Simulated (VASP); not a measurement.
Write the native input for VASP 6.6.1 that does the following.

| Property | Result |
| --- | --- |
| Task | electric field gradients |
| Functional | PBE |
| Potentials or basis | VASP PAW PBE potentials, release 64 (N) |
| Cutoff | 520 eV |
| k mesh | 9 × 9 × 5 |
| Occupations | fermi-dirac, width 0.03 eV |
| Spin | no spin polarisation |
| Dipole correction | no |
| Further INCAR settings | ALGO = Normal; EDIFF = 1e-08; NBANDS = 18 |

The structure of N lies in POSCAR:

```
N
1.0
    4.0499987506      0.0000000000      0.0000000000
   -2.0249993753      3.5074018033      0.0000000000
    0.0000000000      0.0000000000      6.6040000000
N
4
Direct
    0.3333333333      0.6666666667      0.3380000000
    0.6666666667      0.3333333333      0.8380000000
    0.3333333333      0.6666666667      0.1620000000
    0.6666666667      0.3333333333      0.6620000000
```

The input as run:

INCAR

```
PREC = Accurate
ENCUT = 520
EDIFF = 1E-8
ISMEAR = -1
SIGMA = 0.03
LREAL = F
LASPH = T
NELM = 120
ALGO = Normal
ISIF = 2
LWAVE = F
LCHARG = F
GGA = PE
LEFG = T
NBANDS = 18
GGA_COMPAT = F
```

KPOINTS

```
Automatic mesh
0
Gamma
  9 9 5
```

Potentials or basis: VASP PAW PBE potentials, release 64 (N).

The run is started by

```bash
$ cat potpaw_PBE.64/N/POTCAR > POTCAR
$ mpirun -np 1 vasp_std > vasp.out
```

It gave:

```yaml
Pressure: -7.6 GPa
Largest_force: 6.184 eV/Å
Band_gap_on_the_k_mesh: 6.00 eV (least direct gap 6.43 eV)
Largest_electric_field_gradient_by_atom: N -107.6 V/Å²
```

Caveat: the standard files for N, O and F lose accuracy on very short bonds; the stress differs along the axes, from -24 to 1 GPa; this functional lacks dispersion, which holds the molecules together, so the pressure and a relaxed volume are unreliable; without QUAD_EFG the Cq values of the log hold for a quadrupole moment of 1 mb, not for the nuclei; forces of over 1 eV/Å act on the atoms, so gaps and moduli don't describe the material at rest.

It took 45 s on 1 thread of Intel(R) Xeon(R) Platinum 8488C (Sapphire Rapids), on a shared host, peak memory 0.2 GiB.
